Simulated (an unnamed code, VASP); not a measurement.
One calculation of Mg3ZrN, two programs

File INCAR:

```
ALGO = Normal ; EDIFF = 1E-7
EDIFFG = -0.04 ; ENCUT = 600
GGA = PE ; IBRION = 2
ISIF = 3 ; ISMEAR = 0
LASPH = T ; LCHARG = F
LREAL = F ; LWAVE = F
NELM = 60 ; NSW = 90
PREC = Accurate ; SIGMA = 0.1
```

Contents of KPOINTS:

```
k-points
0
Gamma
  6 6 2
```

The input POSCAR:

```
Mg3ZrN
1.0
    3.4594675400      0.0000000000      0.0000000000
   -1.7297337700      2.9959867700      0.0000000000
    0.0000000000      0.0000000000      8.9970919700
Mg Zr N
3 1 1
Direct
    0.3333333300      0.6666666700      0.3864852200
    0.6666666700      0.3333333300      0.3864852200
    0.0000000000      0.0000000000      0.3870602500
    0.0000000000      0.0000000000      0.0405410300
    0.0000000000      0.0000000000      0.7997146200
```

Input for the unnamed code:

```yaml
crystal:
  lattice:
    - [3.45946754, 0.0, 0.0]
    - [-1.72973377, 2.99598677, 0.0]
    - [0.0, 0.0, 8.99709197]
  atoms:
    - { symbol: Mg, position: [0.33333333, 0.66666667, 0.38648522] }
    - { symbol: Mg, position: [0.66666667, 0.33333333, 0.38648522] }
    - { symbol: Mg, position: [0.0, 0.0, 0.38706025] }
    - { symbol: Zr, position: [0.0, 0.0, 0.04054103] }
    - { symbol: "N", position: [0.0, 0.0, 0.79971462] }
basis:
  ecutwfc: 420
kpoints:
  mp_grid: { grid: [6, 6, 2] }
hamiltonian:
  xc: pbe
scf:
  occupations: { method: gaussian, width: 0.1 }
  lower_state_search: "off"
output:
  forces: true
  stress: true
  eigenvalues: true
relax:
  adjacent_minimum: "off"
  f_tol: 0.04
  max_steps: 70
  cell: { stress_tol: 0.4 }
```

Alike in both runs: task relaxation of cell and atoms; functional PBE; k mesh 6 × 6 × 2; occupations gaussian, width 0.1 eV; no spin polarisation.

|  | VASP | unnamed code |
| --- | --- | --- |
| version | VASP 6.6.1 | unnamed code |
| potentials or method | VASP PAW PBE potentials, release 64 (Mg, Zr_sv, N), cutoff 600 eV | scalar-relativistic, plane waves, PAW |
| valence electrons in the cell | 23 | 47 |

The unnamed code gave:

| Property | Result |
| --- | --- |
| gap on the k mesh at the Fermi level, each at its own relaxed structure (eV) | none |
| relaxed volume (Å³/atom) | 30.27 |
| relaxed cell length with the largest relative difference (Å) | 4.990 |

Task: Which values does VASP return?

Result: gap on the k mesh at the Fermi level, each at its own relaxed structure (eV): none; relaxed volume (Å³/atom): 28.83; relaxed cell length with the largest relative difference (Å): 4.763.

A gap of «none» marks a metal or a gap that the smearing closes. VASP's potentials hold 23 valence electrons a cell and the unnamed code's 47, so a difference there can come from the potentials and not from the codes.

Noted on VASP's run: the volume moved by over 15 %.

Run times:

|  | unnamed code | VASP |
| --- | --- | --- |
| wall time | 111 s | not given |
| run on | 1 thread | 1 core |
| processor | Arm Neoverse V1 | Intel Xeon Platinum 8488C (Sapphire Rapids) |
| launch command | `dft run input.yaml --threads 1 --pin off --max-ram 2560MiB --backend cpu --events-out ev --progress --plain --runs-dir out` | `mpirun -np 1 vasp_std > vasp.out` |

Each run was timed once on a host shared with other jobs, which can slow it. The unnamed code's time covers its whole relaxation, of 23 steps. The unnamed code was a development build. These times show the scale of the cost.
